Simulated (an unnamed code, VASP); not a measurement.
AuC18 in VASP and in the unnamed code

Contents of INCAR:

```
SYSTEM = AuC18
  PREC = Accurate
  ENCUT = 520
  EDIFF = 1E-7
  ISMEAR = -1
  SIGMA = 0.02
  LREAL = Auto
  LASPH = .TRUE.
  NELM = 150
  ALGO = Normal
  ISIF = 2
  LWAVE = .FALSE.
  LCHARG = .FALSE.
  ISPIN = 2
  MAGMOM = 0 0 0 0 0 0 0 0 0 0 0 0 0 0 0 0 0 0 1
  LORBIT = 11
  LMAXMIX = 4
  GGA = PE
  IBRION = 2
  NSW = 80
  EDIFFG = -0.03
```

Contents of KPOINTS:

```
Automatic mesh
0
G
  2 2 1
  0 0 0
```

Contents of POSCAR:

```
AuC18
1.0
    7.3980000000      0.0000000000      0.0000000000
   -3.6990000000      6.4068560000      0.0000000000
    0.0000000000      0.0000000000     11.0000000000
C Au
18 1
Direct
    0.0000000000      0.0000000000      0.0909091000
    0.2222222000      0.1111111000      0.0909091000
    0.0000000000      0.3333333000      0.0909091000
    0.2222222000      0.4444444000      0.0909091000
    0.0000000000      0.6666667000      0.0909091000
    0.2222222000      0.7777778000      0.0909091000
    0.3333333000      0.0000000000      0.0909091000
    0.5555556000      0.1111111000      0.0909091000
    0.3333333000      0.3333333000      0.0909091000
    0.5555556000      0.4444444000      0.0909091000
    0.3333333000      0.6666667000      0.0909091000
    0.5555556000      0.7777778000      0.0909091000
    0.6666667000      0.0000000000      0.0909091000
    0.8888889000      0.1111111000      0.0909091000
    0.6666667000      0.3333333000      0.0909091000
    0.8888889000      0.4444444000      0.0909091000
    0.6666667000      0.6666667000      0.0909091000
    0.8888889000      0.7777778000      0.0909091000
    0.6191590000      0.1335933000      0.2836364000
```

Input for the unnamed code:

```yaml
crystal:
  lattice:
    - [7.398, 0.0, 0.0]
    - [-3.699, 6.406856, 0.0]
    - [0.0, 0.0, 11.0]
  atoms:
    - { symbol: C, position: [0.0, 0.0, 0.0909091] }
    - { symbol: C, position: [0.2222222, 0.1111111, 0.0909091] }
    - { symbol: C, position: [0.0, 0.3333333, 0.0909091] }
    - { symbol: C, position: [0.2222222, 0.4444444, 0.0909091] }
    - { symbol: C, position: [0.0, 0.6666667, 0.0909091] }
    - { symbol: C, position: [0.2222222, 0.7777778, 0.0909091] }
    - { symbol: C, position: [0.3333333, 0.0, 0.0909091] }
    - { symbol: C, position: [0.5555556, 0.1111111, 0.0909091] }
    - { symbol: C, position: [0.3333333, 0.3333333, 0.0909091] }
    - { symbol: C, position: [0.5555556, 0.4444444, 0.0909091] }
    - { symbol: C, position: [0.3333333, 0.6666667, 0.0909091] }
    - { symbol: C, position: [0.5555556, 0.7777778, 0.0909091] }
    - { symbol: C, position: [0.6666667, 0.0, 0.0909091] }
    - { symbol: C, position: [0.8888889, 0.1111111, 0.0909091] }
    - { symbol: C, position: [0.6666667, 0.3333333, 0.0909091] }
    - { symbol: C, position: [0.8888889, 0.4444444, 0.0909091] }
    - { symbol: C, position: [0.6666667, 0.6666667, 0.0909091] }
    - { symbol: C, position: [0.8888889, 0.7777778, 0.0909091] }
    - { symbol: Au, position: [0.619159, 0.1335933, 0.2836364], spin: 1.0 }
magnetization:
  spin_polarized: true
basis:
  ecutwfc: 420.0
kpoints:
  mp_grid: { grid: [2, 2, 1] }
hamiltonian:
  xc: pbe
scf:
  occupations: { method: fermi_dirac, width: 0.02 }
  lower_state_search: "off"
relax:
  f_tol: 0.03
  max_steps: 60
  adjacent_minimum: "off"
output:
  write_density: true
  write_potential: true
  elf: true
  volumetric_format: npy
```

Alike in both runs: task relaxation of the atoms; functional PBE; k mesh 2 × 2 × 1; occupations fermi-dirac, width 0.02 eV; collinear spin.

|  | VASP | unnamed code |
| --- | --- | --- |
| version | VASP 6.6.1 | unnamed code |
| potentials or method | VASP PAW PBE potentials, release 64 (C, Au) | scalar-relativistic, plane waves, PAW |
| plane-wave cutoff (eV) | 520 | 420 |
| valence electrons in the cell | 83 | 91 |

The unnamed code gave:

```
net moment per atom (μB)                                      : 0.05
size of the moment on the site where the two differ most (μB) : 0.14
```

Problem. What did VASP give for the same quantities?

Solution. net moment per atom (μB): 0.05; size of the moment on the site where the two differ most (μB): 0.31.

Site moments also hang on the region over which each program counts them. VASP's potentials hold 83 valence electrons a cell and the unnamed code's 91, so a difference there can come from the potentials and not from the codes. The unnamed code's warnings: xc potential rough in thin density.

The k mesh is coarse, so the values compare programs but aren't converged. Spin-orbit coupling is off throughout.

Cost of the runs:

|  | VASP | unnamed code |
| --- | --- | --- |
| wall time | not given | 106 s |
| run on | 4 cores (one MPI rank each) | 2 threads |
| processor | Intel Xeon Platinum 8488C (Sapphire Rapids) | not recorded |
| launch command | `mpirun -np 4 vasp_std > vasp.out` | `dft run input.yaml --threads 2 --pin off --max-ram 5120MiB --backend cpu --events-out ev --progress --plain --runs-dir out` |

Each run was timed once on a shared host, so it is rough. The unnamed code's time covers its whole relaxation, of 6 steps. The unnamed code was a development build. These times show the scale of the cost.
